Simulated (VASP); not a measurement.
Runs of VASP 6.6.1 on Al2O3. The structure is that of space group R3m (No. 160), or close to it. The cells are those of the table. 

| cell | gap on the mesh (eV) | pressure (GPa) | largest force (eV/Å) |
| --- | --- | --- | --- |
| a = 6.370 Å, angles 26.4°, 5 atoms | (c) | 7.3 | 0.29 |
| a = 6.713 Å, angles 24.3°, 5 atoms | (a) | (b) | 0.45 |
| a = 5.739 Å, angles 31.2°, 5 atoms | 3.85 | 1.6 | 0.63 |
| a = 5.488 Å, angles 33.6°, 5 atoms | 3.54 | 4.0 | 1.94 |

Alike in all rows: task single point; level PBEsol; potentials or basis VASP PAW PBE potentials, release 64 (Al, O); no spin polarisation; k mesh 12 × 12 × 12; cutoff (eV) 600; smearing gaussian 0.05 eV.

Task: Estimate the missing entries.

Result: (a) 3.99; (b) 15.2; (c) 4.44.

Caveats: the PAW data sets were made with another functional, which shifts forces and pressure a little; the cell stands under pressure (at least some runs).

A k mesh can miss the band edges.

Cost: 4 timed runs behind this (PBEsol single point; inputs of 5 atoms) needed 12 to 28 min of wall time each, on one MPI rank of AMD EPYC 7R13. Launch command: `mpirun -np 1 vasp_std > vasp.out`. The hosts were shared, so the times are rough.
